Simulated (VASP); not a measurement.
# NaF (R3m) in VASP: single point with HSE06

Aim: the single point of NaF with HSE06.

Program: VASP 6.6.1. These are calculated values, not measurements. Logs are shortened: lines on timing, memory, paths and dates and some standing lists are left out, and cuts for length are marked.

## (1) The cell of the first run

It takes space group R3m (No. 160, trigonal). Conventional cell: a = 3.580 Å, b = 3.580 Å, c = 9.274 Å, α = 90.00°, β = 90.00°, γ = 120.00°. Within 2.9 Å of Na (site symmetry 3m) lie 4 F at 2.23 to 2.25 Å. Within 2.9 Å of F (site symmetry 3m) lie 4 Na at 2.23 to 2.25 Å.

## (2) Single point, HSE06 (strain along [111] +5.8%)

Contents of POSCAR:

```
NaF
1.0
    0.0972004365      2.6284618044      2.6284618044
    2.6284618044      0.0972004365      2.6284618044
    2.6284618044      2.6284618044      0.0972004365
Na F
1 1
Direct
    0.0034378664      0.0034378664      0.0034378664
    0.2465621336      0.2465621336      0.2465621336
```

Contents of INCAR.step1:

```
PREC = Accurate
ENCUT = 520
EDIFF = 1E-5
ISMEAR = 0
SIGMA = 0.01
LREAL = F
LASPH = T
NELM = 120
ALGO = Normal
ISIF = 2
LWAVE = T
GGA = PE
NBANDS = 14
GGA_COMPAT = F
```

Contents of INCAR.step2:

```
PREC = Accurate
ENCUT = 520
EDIFF = 1E-6
ISMEAR = 0
SIGMA = 0.01
LREAL = F
LASPH = T
NELM = 120
ALGO = Normal
ISIF = 2
LWAVE = F
LCHARG = T
GGA = PE
LHFCALC = T
HFSCREEN = 0.2079
PRECFOCK = Normal
LELF = T
LVHAR = T
ISTART = 1
NBANDS = 14
GGA_COMPAT = F
```

Contents of KPOINTS:

```
Automatic mesh
0
Gamma
  6 6 6
```

Potentials or basis: VASP PAW PBE potentials, release 64 (Na_pv, F).

Run with:

```sh
$ cat potpaw_PBE.64/Na_pv/POTCAR potpaw_PBE.64/F/POTCAR > POTCAR
$ cp INCAR.step1 INCAR
$ mpirun -np 1 vasp_std > vasp.out
$ cp INCAR.step2 INCAR
$ mpirun -np 1 vasp_std > vasp.out
```

OUTCAR:

```text
PREC = Accurate
   ENCUT = 520
   EDIFF = 1E-6
   ISMEAR = 0
   LREAL = F
   LASPH = T
   NELM = 120
   ISIF = 2
   GGA = PE
   LHFCALC = T
   HFSCREEN = 0.2079
   PRECFOCK = Normal
   ISTART = 1

 ion  position               nearest neighbor table
   1  0.003  0.003  0.003-   2 2.23   2 2.23   2 2.23   2 2.25
   2  0.247  0.247  0.247-   1 2.23   1 2.23   1 2.23   1 2.25

  LATTYP: Found a trigonal (rhomboedric) cell.
 ALAT       =     3.7184769516
 COS(alpha) =     0.5366130551

  Lattice vectors:

 A1 = (   0.0972004365,   2.6284618044,   2.6284618044)
 A2 = (   2.6284618044,   0.0972004365,   2.6284618044)
 A3 = (   2.6284618044,   2.6284618044,   0.0972004365)

Analysis of symmetry for initial positions (statically):
=====================================================================
 Subroutine PRICEL returns:
 Original cell was already a primitive cell.

 Routine SETGRP: Setting up the symmetry group for a
 trigonal (rhombohedral) supercell.

 Subroutine GETGRP returns: Found  6 space group operations
 (whereof  6 operations were pure point group operations)
 out of a pool of 12 trial point group operations.

The static configuration has the point symmetry C_3v.

Analysis of symmetry for dynamics (positions and initial velocities):
=====================================================================
 Subroutine PRICEL returns:
 Original cell was already a primitive cell.

 Routine SETGRP: Setting up the symmetry group for a
 trigonal (rhombohedral) supercell.

 Subroutine GETGRP returns: Found  6 space group operations
 (whereof  6 operations were pure point group operations)
 out of a pool of 12 trial point group operations.

The dynamic configuration has the point symmetry C_3v.

 Subroutine INISYM returns: Found  6 space group operations
 (whereof  6 operations are pure point group operations),
 and found     1 'primitive' translations

----------------------------------------------------------------------------------------

                                     Primitive cell

  volume of cell :      34.3054

  direct lattice vectors                    reciprocal lattice vectors
     0.097200437  2.628461804  2.628461804    -0.201115998  0.193943956  0.193943956
     2.628461804  0.097200437  2.628461804     0.193943956 -0.201115998  0.193943956
     2.628461804  2.628461804  0.097200437     0.193943956  0.193943956 -0.201115998

  length of vectors
     3.718476952  3.718476952  3.718476952     0.340111983  0.340111983  0.340111983

  position of ions in fractional coordinates (direct lattice)
[... 99 lines left out ...]
     AMIX_MAG =   1.60;   BMIX_MAG =  1.00
  volume/ion in A,a.u.               =      17.15       115.75
  Fermi-wavevector in a.u.,A,eV,Ry     =   1.214311  2.294716 20.062497  1.474552
  Thomas-Fermi vector in A             =   2.349735
   LORBIT       =      0    0 simple, 1 ext, 2 COOP (PROOUT), +10 PAW based schemes
   GGA     = PE    functional components
   LHFCALC =     T    Hartree Fock is set to
   PRECFOCK=normal    Normal, Fast or Accurate (Low or Medium for compatibility)
   ENCUT4O =  -1.0   cutoff for four orbital integrals eV
   NKREDX  =     1    reduce k-point grid by
   NKREDY  =     1    reduce k-point grid by
   NKREDZ  =     1    reduce k-point grid by
   AEXX    =    0.2500 exact exchange contribution
   HFSCREEN=    0.2079 screening length (either q_TF or 0.3 A-1)
   HFSCREENC=   0.2079 screening length for correlation (either q_TF or 0.3 A-1)
   ENCUTFOCK=  -1.0 apply spherical cutoff to Coloumb kernel
   IVDW    =     0    specifies the selected vdW correction
   LEPSILON=     F    determine dielectric tensor
   LRPA    =     F    only Hartree local field effects (RPA)
 non-spin polarized calculation
 Gauss-broadening in eV      SIGMA  =   0.01
  energy-cutoff  :      520.00
  volume of cell :       34.31
 maximum number of plane-waves:       936
  NGX = 24; NGY = 24; NGZ = 24

 number of electron      13.9999999 magnetization

 Free energy of the ion-electron system (eV)
  ---------------------------------------------------
  ext. energy  EPLUGINS =         0.00000000
  ---------------------------------------------------
  free energy    TOTEN  =       -10.10713749 eV

  energy without entropy =      -10.10713749  energy(sigma->0) =      -10.10713749

 E-fermi :  -5.0038     XC(G=0):  -6.2034

 val. band max:       -5.1222754660   @ k =   0.0000   0.0000   0.0000
 cond. band min:       2.2570340172   @ k =   0.0000   0.0000   0.0000
 fundamental gap:      7.3793094832
 Fermi energy:        -5.0037558343

 k-point     1 :       0.0000    0.0000    0.0000
  band No.  band energies     occupation
      1     -25.6739      2.00000
      2     -25.6701      2.00000
      3     -25.6701      2.00000
      4     -25.3876      2.00000
      5      -5.2264      2.00000
      6      -5.1223      2.00000
      7      -5.1223      2.00000
      8       2.2570      0.00000
      9      15.0223      0.00000
     10      16.2659      0.00000
     11      16.2659      0.00000
     12      16.7965      0.00000
     13      17.6905      0.00000
     14      17.6905      0.00000
[... 377 lines left out ...]
      1     -26.2001      2.00000
      2     -25.7007      2.00000
      3     -25.6893      2.00000
      4     -24.7639      2.00000
      5      -5.7516      2.00000
      6      -5.4756      2.00000
      7      -5.3412      2.00000
      8       7.0187      0.00000
      9       8.7415      0.00000
     10      11.3541      0.00000
     11      11.9900      0.00000
     12      16.3358      0.00000
     13      18.6016      0.00000
     14      20.4133      0.00000

 [... further k-points ...]

------------------------ aborting loop because EDIFF is reached ----------------------------------------

  FORCE on cell =-STRESS in cart. coord.  units (eV):
  Direction    XX          YY          ZZ          XY          YZ          ZX
  --------------------------------------------------------------------------------------
  -------------------------------------------------------------------------------------
  Total       -0.2460366     -0.2460366     -0.2460366     -0.1482289     -0.1482289     -0.1482289
  in kB      -11.4907357    -11.4907357    -11.4907357     -6.9227902     -6.9227902     -6.9227902
  external PRESSURE =     -11.4907357 kB  Pullay stress =       0.0000000 kB

 VOLUME and BASIS-vectors are now :
 -----------------------------------------------------------------------------
  energy-cutoff  :      520.00
  volume of cell :       34.31
      direct lattice vectors                 reciprocal lattice vectors
     0.097200437  2.628461804  2.628461804    -0.201115998  0.193943956  0.193943956
     2.628461804  0.097200437  2.628461804     0.193943956 -0.201115998  0.193943956
     2.628461804  2.628461804  0.097200437     0.193943956  0.193943956 -0.201115998

 POSITION                                       TOTAL-FORCE (eV/Angst)
 -----------------------------------------------------------------------------------
      0.01841      0.01841      0.01841         0.000337      0.000337      0.000337
      1.32012      1.32012      1.32012        -0.000337     -0.000337     -0.000337
 -----------------------------------------------------------------------------------
    total drift:                               -0.000311     -0.000311     -0.000311

  FREE ENERGIE OF THE ION-ELECTRON SYSTEM (eV)
  ---------------------------------------------------
  free  energy   TOTEN  =       -10.1071374914 eV

  energy  without entropy=      -10.1071374914  energy(sigma->0) =      -10.10713749
```

OSZICAR.step1:

```text
N       E                     dE             d eps       ncg     rms          rms(c)
DAV:   1     0.107020848223E+03    0.10702E+03   -0.74873E+03   914   0.114E+03
DAV:   2    -0.316292047582E+01   -0.11018E+03   -0.10166E+03   944   0.324E+02
DAV:   3    -0.952194504203E+01   -0.63590E+01   -0.63453E+01  1136   0.722E+01
DAV:   4    -0.958765894746E+01   -0.65714E-01   -0.65710E-01   998   0.788E+00
DAV:   5    -0.958855410592E+01   -0.89516E-03   -0.89515E-03  1172   0.900E-01    0.603E+00
DAV:   6    -0.839629557930E+01    0.11923E+01   -0.42512E+00  1168   0.161E+01    0.211E+00
DAV:   7    -0.837682447186E+01    0.19471E-01   -0.41882E-02   938   0.207E+00    0.120E+00
DAV:   8    -0.838648268484E+01   -0.96582E-02   -0.47009E-02   962   0.357E+00    0.215E-01
DAV:   9    -0.838949079886E+01   -0.30081E-02   -0.99559E-03  1082   0.946E-01    0.217E-01
DAV:  10    -0.838893752552E+01    0.55327E-03   -0.35743E-03  1040   0.705E-01    0.182E-02
DAV:  11    -0.838894789859E+01   -0.10373E-04   -0.81144E-05  1070   0.925E-02    0.456E-03
DAV:  12    -0.838895641281E+01   -0.85142E-05   -0.16285E-05   992   0.340E-02
   1 F= -.83889564E+01 E0= -.83889564E+01  d E =-.152625E-37
```

It took 70 min on 1 thread of Oxide Virtual Turin-like, shared host; peak memory 0.24 GiB.

Results:

| Item | Value |
| --- | --- |
| Free energy | -10.1071 eV |
| Pressure | -1.1 GPa |
| Band gap on the k mesh | 7.38 eV |

Caveat: the cell differs from its parent crystal (strain along [111] +5.8%); the structure was generated, so it needn't be the stable form of NaF; the PAW data sets were made with another functional, which shifts forces and pressure a little.
